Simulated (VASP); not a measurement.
Wanted: the native input for a VASP 6.6.1 run.

```
Task                   : single point
Functional             : PBE
Potentials or basis    : VASP PAW PBE potentials, release 64 (Zr_sv)
Cutoff                 : 520 eV
k mesh                 : 15 × 15 × 1
Occupations            : fermi-dirac, width 0.08 eV
Spin                   : no spin polarisation
Dipole correction      : yes
Further INCAR settings : ALGO = Normal; EDIFF = 1e-06; NBANDS = 32
```

The structure of Zr lies in POSCAR:

```
Zr
1.0
    3.2310992950      0.0000000000      0.0000000000
   -1.6155496475      2.7982140717      0.0000000000
    0.0000000000      0.0000000000     23.7627000000
Zr
4
Direct
    0.8333333333      0.1666666667      0.3411310215
    0.1666666667      0.8333333333      0.4433785578
    0.8333333333      0.1666666667      0.5566214488
    0.1666666667      0.8333333333      0.6588689719
```

The input as run:

INCAR

```
SYSTEM = Zr
ALGO = Normal ; DIPOL = 0.5 0.5 0.500
EDIFF = 1E-6 ; ENCUT = 520
GGA = PE ; IDIPOL = 3
ISIF = 2 ; ISMEAR = -1
LASPH = .TRUE. ; LCHARG = .TRUE.
LDIPOL = .TRUE. ; LELF = .TRUE.
LREAL = .FALSE. ; LVACPOTAV = .TRUE.
LVHAR = .TRUE. ; LWAVE = .FALSE.
NBANDS = 32 ; NELM = 100
PREC = Accurate ; SIGMA = 0.08
```

KPOINTS

```
k-points
0
G
  15 15 1
  0 0 0
```

Potentials or basis: VASP PAW PBE potentials, release 64 (Zr_sv).

Launch:

```sh
$ cat potpaw_PBE.64/Zr_sv/POTCAR > POTCAR
$ mpirun -np 1 vasp_std > vasp.out
```

It gave:

```
Largest force          : 0.011 eV/Å
Band gap on the k mesh : zero (bands 24 and 25 overlap by 1.30 eV)
```

Wall time 6.5 min on 1 thread of AMD EPYC 7R13 Processor (Zen 3) (shared host), peak memory 0.34 GiB.
